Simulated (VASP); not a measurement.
## In: single point with LDA

Crystal: In.

```xyz
2
Lattice="-2.8159 2.8159 1.4794 2.8159 -2.8159 1.4794 2.8159 2.8159 -1.4794" Properties=species:S:1:pos:R:3 pbc="T T T"
In    0.0000   -1.4080   -0.3699
In    0.0000    1.4080    0.3699
```

```yaml
Program: VASP 6.6.1
Task: single point
Functional: LDA
Potentials_or_basis: VASP PAW LDA potentials, release 64 (In_d)
Cutoff: 520 eV
k_mesh: 14 × 14 × 14
Occupations: fermi-dirac, width 0.05 eV
Spin: no spin polarisation
Dipole_correction: no
Further_INCAR_settings: ALGO = Normal; EDIFF = 1e-07; NBANDS = 20
```

- Pressure: 5.1 GPa
- Band gap on the k mesh: zero (bands 13 and 14 overlap by 6.97 eV)

Levels at points of the mesh, in eV from the Fermi level:
```
           k point  band 10  band 11  band 12  band 13  band 14  band 15  band 16  band 17
(0.00, 0.00, 0.00)   -14.01   -10.35    -0.70    -0.70    -0.50     4.22     8.71     8.71
(0.50, 0.00, 0.00)   -14.09    -4.40    -3.97    -0.18     0.57     0.71     3.97     5.32
(0.50, 0.50, 0.00)   -14.28    -7.75    -7.75     2.49     2.49     3.77     3.77     9.36
(0.50, 0.50, 0.50)   -14.39    -5.53    -5.53    -4.18    -4.18     8.50     8.50    12.81
```

Run time: 4 min on 1 thread of Oxide Virtual Turin-like Processor, with other jobs on the host, peak memory 0.26 GiB.

Caveat: the cell stands under pressure; spin-orbit coupling is left out, which moves the levels of the heavy elements.
